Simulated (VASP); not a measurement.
# Rh (Cmcm) in VASP: a series of runs

Runs on Rh. Level: LDA. Tasks: single point.

Program: VASP 6.6.1. These are calculated values, not measurements. Logs are shortened: lines on timing, memory, paths and dates and some standing lists are left out, and cuts for length are marked.

## Step 1: The cell of the first run

The structure is orthorhombic, space group Cmcm (No. 63). The conventional cell has a = 2.316 Å, b = 4.687 Å, c = 9.620 Å, α = 90.00°, β = 90.00°, γ = 90.00°. Rh (site symmetry 2/m) has 12 Rh at 2.32 to 2.87 Å within 3.1 Å. Rh (site symmetry m2m) has 12 Rh at 2.32 to 2.87 Å within 3.1 Å.

## Step 2: Single point, LDA

Contents of INCAR:

```
SYSTEM = Rh
  PREC = Accurate
  ENCUT = 520
  EDIFF = 1E-7
  ISMEAR = 0
  SIGMA = 0.15
  LREAL = .FALSE.
  LASPH = .TRUE.
  NELM = 80
  ALGO = Fast
  ISIF = 2
  LWAVE = .FALSE.
  LCHARG = .TRUE.
  GGA = CA
  LELF = .TRUE.
  LVHAR = .TRUE.
  NBANDS = 38
```

Contents of KPOINTS:

```
regular mesh
0
G
  18 18 6
  0 0 0
```

Contents of POSCAR:

```
Rh
1.0
    2.3163316546      0.0000000000      0.0000000000
   -1.1581658273      2.3433657154      0.0000000000
    0.0000000000      0.0000000000      9.6202383977
Rh
4
Direct
    0.0000000000      0.0000000000      0.0000000000
    0.3333333333      0.6666666667      0.2500000000
    0.0000000000      0.0000000000      0.5000000000
    0.6666666667      0.3333333333      0.7500000000
```

Potentials or basis: VASP PAW LDA potentials, release 64 (Rh_pv).

Started as:

```
> cat potpaw_LDA.64/Rh_pv/POTCAR > POTCAR
> mpirun -np 1 vasp_std > vasp.out
```

OUTCAR:

```text
SYSTEM = Rh
   PREC = Accurate
   ENCUT = 520
   EDIFF = 1E-7
   ISMEAR = 0
   LREAL = .FALSE.
   LASPH = .TRUE.
   NELM = 80
   ISIF = 2
   GGA = CA

 ion  position               nearest neighbor table
   1  0.000  0.000  0.000-   2 2.78   4 2.78   4 2.78   2 2.78   4 2.87   2 2.87
   2  0.333  0.667  0.250-   1 2.78   3 2.78   1 2.78   3 2.78   1 2.87   3 2.87
   3  0.000  0.000  0.500-   2 2.78   4 2.78   4 2.78   2 2.78   4 2.87   2 2.87
   4  0.667  0.333  0.750-   1 2.78   3 2.78   1 2.78   3 2.78   1 2.87   3 2.87

  LATTYP: Found a base centered orthorhombic cell.
 ALAT       =     2.3163316546
 B/A-ratio  =     2.0233421330
 C/A-ratio  =     4.1532214865

  Lattice vectors:

 A1 = (   1.1581658273,  -2.3433657154,   0.0000000000)
 A2 = (   1.1581658273,   2.3433657154,   0.0000000000)
 A3 = (   0.0000000000,   0.0000000000,   9.6202383977)

Analysis of symmetry for initial positions (statically):
=====================================================================
 Subroutine PRICEL returns:
 Original cell was already a primitive cell.

 Routine SETGRP: Setting up the symmetry group for a
 base centered orthorhombic supercell.

 Subroutine GETGRP returns: Found  8 space group operations
 (whereof  4 operations were pure point group operations)
 out of a pool of  8 trial point group operations.

The static configuration has the point symmetry C_2h.
 The point group associated with its full space group is D_2h.

Analysis of symmetry for dynamics (positions and initial velocities):
=====================================================================
 Subroutine PRICEL returns:
 Original cell was already a primitive cell.

 Routine SETGRP: Setting up the symmetry group for a
 base centered orthorhombic supercell.

 Subroutine GETGRP returns: Found  8 space group operations
 (whereof  4 operations were pure point group operations)
 out of a pool of  8 trial point group operations.

The dynamic configuration has the point symmetry C_2h.
 The point group associated with its full space group is D_2h.

 Subroutine INISYM returns: Found  8 space group operations
 (whereof  4 operations are pure point group operations),
 and found     1 'primitive' translations

----------------------------------------------------------------------------------------

                                     Primitive cell

  volume of cell :      52.2188

  direct lattice vectors                    reciprocal lattice vectors
     2.316331655  0.000000000  0.000000000     0.431717107  0.213368318  0.000000000
    -1.158165827  2.343365715  0.000000000     0.000000000  0.426736635  0.000000000
     0.000000000  0.000000000  9.620238398     0.000000000  0.000000000  0.103947528

  length of vectors
     2.316331655  2.613945478  9.620238398     0.481565882  0.426736635  0.103947528

  position of ions in fractional coordinates (direct lattice)
     0.000000000  0.000000000  0.000000000
     0.333333333  0.666666667  0.250000000
     0.000000000  0.000000000  0.500000000
     0.666666667  0.333333333  0.750000000

  ion indices of the primitive-cell ions
   primitive index   ion index
                 1           1
                 2           2
                 3           3
                 4           4

----------------------------------------------------------------------------------------

 KPOINTS: regular mesh

Automatic generation of k-mesh.
 Grid dimensions read from file:
 generate k-points for:   18   18    6

 Generating k-lattice:

  Cartesian coordinates                     Fractional coordinates (reciprocal lattice)
     0.023984284  0.011853795  0.000000000     0.055555556  0.000000000  0.000000000
     0.000000000  0.023707591  0.000000000     0.000000000  0.055555556  0.000000000
     0.000000000  0.000000000  0.017324588     0.000000000  0.000000000  0.166666667

  Length of vectors
     0.026753660  0.023707591  0.017324588

  Shift w.r.t. Gamma in fractional coordinates (k-lattice)
     0.000000000  0.000000000  0.000000000

 Subroutine IBZKPT returns following result:
 ===========================================

 Found    364 irreducible k-points:

 Following reciprocal coordinates:
            Coordinates               Weight
  0.000000  0.000000  0.000000      1.000000
  0.055556  0.000000  0.000000      4.000000
  0.111111  0.000000  0.000000      4.000000
  0.166667  0.000000  0.000000      4.000000
  0.222222 -0.000000  0.000000      4.000000
  0.277778 -0.000000  0.000000      4.000000
[... 16 lines left out ...]
 -0.333333  0.055556  0.000000      4.000000
 -0.277778  0.055556  0.000000      4.000000
 [... further k-points ...]
   k-points           NKPTS =    364   k-points in BZ     NKDIM =    364   number of bands    NBANDS=     38
   number of dos      NEDOS =    301   number of ions     NIONS =      4
   total plane-waves  NPLWV =  25920
   dimension x,y,z NGX =    18 NGY =   20 NGZ =   72
   dimension x,y,z NGXF=    36 NGYF=   40 NGZF=  144
   ions per type =               4
   NGX,Y,Z   is equivalent  to a cutoff of  12.92, 12.72, 12.44 a.u.
   NGXF,Y,Z  is equivalent  to a cutoff of  25.84, 25.44, 24.88 a.u.
 SYSTEM =  Rh
   PREC   = accura    normal or accurate (medium, high low for compatibility)
   ISTART =      0    job   : 0-new  1-cont  2-samecut
   ICHARG =      2    charge: 1-file 2-atom 10-const
   ISPIN  =      1    spin polarized calculation?
   LNONCOLLINEAR =      F non collinear calculations
   LSORBIT =      F    spin-orbit coupling
   LASPH  =      T    aspherical Exc in radial PAW
   ENCUT  =  520.0 eV  38.22 Ry    6.18 a.u.   4.31  4.86 17.89*2*pi/ulx,y,z
   NELM   =     80;   NELMIN=  2; NELMDL= -5     # of ELM steps
   EDIFF  = 0.1E-06   stopping-criterion for ELM
   LREAL  =      F    real-space projection
   EDIFFG = 0.1E-05   stopping-criterion for IOM
   NSW    =      0    number of steps for IOM
   IBRION =     -1    ionic relax: 0-MD 1-quasi-New 2-CG
   NFREE  =      0    steps in history (QN), initial steepest desc. (CG)
   ISIF   =      2    stress and relaxation
   ISYM   =      2    0-nonsym 1-usesym 2-fastsym
   POTIM  = 0.5000    time-step for ionic-motion
   TEBEG  =    0.0;   TEEND  =   0.0 temperature during run
   PSTRESS=    0.0 pullay stress
   NELECT =      60.0000    total number of electrons
   NUPDOWN=      -1.0000    fix difference up-down
   EMIN   =  10.00;   EMAX   =-10.00  energy-range for DOS
   EFERMI =   0.00;   METHOD = LEGACY
   ISMEAR =     0;   SIGMA  =   0.15  broadening in eV -4-tet -1-fermi 0-gaus
   EFERMI_NEDOS =   21; number of points for ismear=-14 and -15
   IALGO  =     68    algorithm
   IMIX   =      4    mixing-type and parameters
     AMIX     =   0.40;   BMIX     =  1.00
     AMIX_MAG =   1.60;   BMIX_MAG =  1.00
  volume/ion in A,a.u.               =      13.05        88.10
  Fermi-wavevector in a.u.,A,eV,Ry     =   1.714680  3.240275 40.002854  2.940127
  Thomas-Fermi vector in A             =   2.792193
   LORBIT       =      0    0 simple, 1 ext, 2 COOP (PROOUT), +10 PAW based schemes
   GGA     = CA    functional components
   LHFCALC =     F    Hartree Fock is set to
   AEXX    =    0.0000 exact exchange contribution
   IVDW    =     0    specifies the selected vdW correction
   LEPSILON=     F    determine dielectric tensor
   LRPA    =     F    only Hartree local field effects (RPA)
 non-spin polarized calculation
 RMM-DIIS sequential band-by-band and
 Gauss-broadening in eV      SIGMA  =   0.15
  energy-cutoff  :      520.00
  volume of cell :       52.22
 maximum number of plane-waves:      1436
 NGX is ok and might be reduce to    18

 number of electron      60.0000006 magnetization

 Free energy of the ion-electron system (eV)
  ---------------------------------------------------
  ext. energy  EPLUGINS =         0.00000000
  ---------------------------------------------------
  free energy    TOTEN  =       -32.33423961 eV

  energy without entropy =      -32.26574189  energy(sigma->0) =      -32.29999075

 E-fermi :  12.6683     XC(G=0): -14.6306

 val. band max:       12.6673909669   @ k =   0.2222  -0.0000   0.5000
 cond. band min:      12.6716175357   @ k =  -0.2222   0.1111   0.5000
 fundamental gap:      0.0042265689
 Fermi energy:        12.6682944251

 k-point     1 :       0.0000    0.0000    0.0000
  band No.  band energies     occupation
      1     -34.1185      2.00000
      2     -33.8506      2.00000
      3     -33.8404      2.00000
      4     -33.5644      2.00000
      5     -33.5427      2.00000
      6     -33.5279      2.00000
[... 30 lines left out ...]
     37      19.2879      0.00000
     38      24.9942      0.00000

 k-point     2 :       0.0556    0.0000    0.0000
  band No.  band energies     occupation
      1     -34.1074      2.00000
      2     -33.8447      2.00000
      3     -33.8346      2.00000
      4     -33.5614      2.00000
      5     -33.5502      2.00000
      6     -33.5348      2.00000
[... 30 lines left out ...]
     37      19.2931      0.00000
     38      25.1181      0.00000

 k-point     3 :       0.1111    0.0000    0.0000
  band No.  band energies     occupation
      1     -34.0751      2.00000
      2     -33.8304      2.00000
      3     -33.8208      2.00000
      4     -33.5906      2.00000
      5     -33.5740      2.00000
      6     -33.5614      2.00000
[... 30 lines left out ...]
     37      19.3128      0.00000
     38      25.5352      0.00000

 k-point     4 :       0.1667    0.0000    0.0000
  band No.  band energies     occupation
      1     -34.0243      2.00000
      2     -33.8512      2.00000
      3     -33.8502      2.00000
      4     -33.7960      2.00000
      5     -33.7682      2.00000
      6     -33.7203      2.00000
[... 30 lines left out ...]
     37      19.3611      0.00000
     38      26.1462      0.00000
[... 703 lines left out ...]
      4     -34.7916      2.00000
      5     -33.7594      2.00000
      6     -33.6878      2.00000
[... 30 lines left out ...]
     37      21.2205      0.00000
     38      25.5173      0.00000

 k-point    23 :      -0.3333    0.0556    0.0000
  band No.  band energies     occupation
      1     -34.6107      2.00000
      2     -34.5979      2.00000
      3     -34.5907      2.00000
      4     -34.5778      2.00000
      5     -33.8303      2.00000
      6     -33.6711      2.00000
[... 30 lines left out ...]
     37      20.0171      0.00000
     38      26.9963      0.00000

 k-point    24 :      -0.2778    0.0556    0.0000
  band No.  band energies     occupation
      1     -34.3432      2.00000
      2     -34.3335      2.00000
      3     -34.3264      2.00000
      4     -34.3117      2.00000
      5     -33.9045      2.00000
      6     -33.7050      2.00000
[... 30 lines left out ...]
     37      19.6599      0.00000
     38      27.0251      0.00000

 [... further k-points ...]
[... 5 lines left out ...]
  --------------------------------------------------------------------------------------
  -------------------------------------------------------------------------------------
  Total       30.7766324      2.1565019     -7.4388320      0.0000000      0.0000000      0.0000000
  in kB      944.2892202     66.1658324   -228.2383836      0.0000000      0.0000000      0.0000000
  external PRESSURE =     260.7388897 kB  Pullay stress =       0.0000000 kB

 VOLUME and BASIS-vectors are now :
 -----------------------------------------------------------------------------
  energy-cutoff  :      520.00
  volume of cell :       52.22
      direct lattice vectors                 reciprocal lattice vectors
     2.316331655  0.000000000  0.000000000     0.431717107  0.213368318  0.000000000
    -1.158165827  2.343365715  0.000000000     0.000000000  0.426736635  0.000000000
     0.000000000  0.000000000  9.620238398     0.000000000  0.000000000  0.103947528

 POSITION                                       TOTAL-FORCE (eV/Angst)
 -----------------------------------------------------------------------------------
      0.00000      0.00000      0.00000        -0.000000      0.000000      0.000000
     -0.00000      1.56224      2.40506         0.000000     -0.213980     -0.000000
      0.00000      0.00000      4.81012         0.000000      0.000000      0.000000
      1.15817      0.78112      7.21518        -0.000000      0.213980      0.000000
 -----------------------------------------------------------------------------------
    total drift:                                0.000000     -0.000000      0.000000

  FREE ENERGIE OF THE ION-ELECTRON SYSTEM (eV)
  ---------------------------------------------------
  free  energy   TOTEN  =       -32.3342396132 eV

  energy  without entropy=      -32.2657418936  energy(sigma->0) =      -32.29999075
```

Wall time 15 min (1 thread of Intel Xeon Platinum 8259CL at 2.50GHz (Skylake/Cascade Lake), shared host); peak memory 0.53 GiB.

What came out:

```yaml
Free_energy: -32.3342 eV
Pressure: 26.1 GPa
Largest_force: 0.214 eV/Å
Band_gap_on_the_k_mesh: zero (bands 30 and 31 overlap by 2.71 eV)
```

Forces in eV/Å, atoms in the order of the input:
```
Rh   0.000  0.000  0.000
Rh   0.000 -0.214  0.000
Rh   0.000  0.000  0.000
Rh   0.000  0.214  0.000
```

Caveat: the cell differs from its parent crystal (strain +e along x and -e along y -0.0733, strain +e along z and -e/2 along x and y +0.1100); the stress differs along the axes, from -23 to 94 GPa.

(Continued in part 2 of 2.)
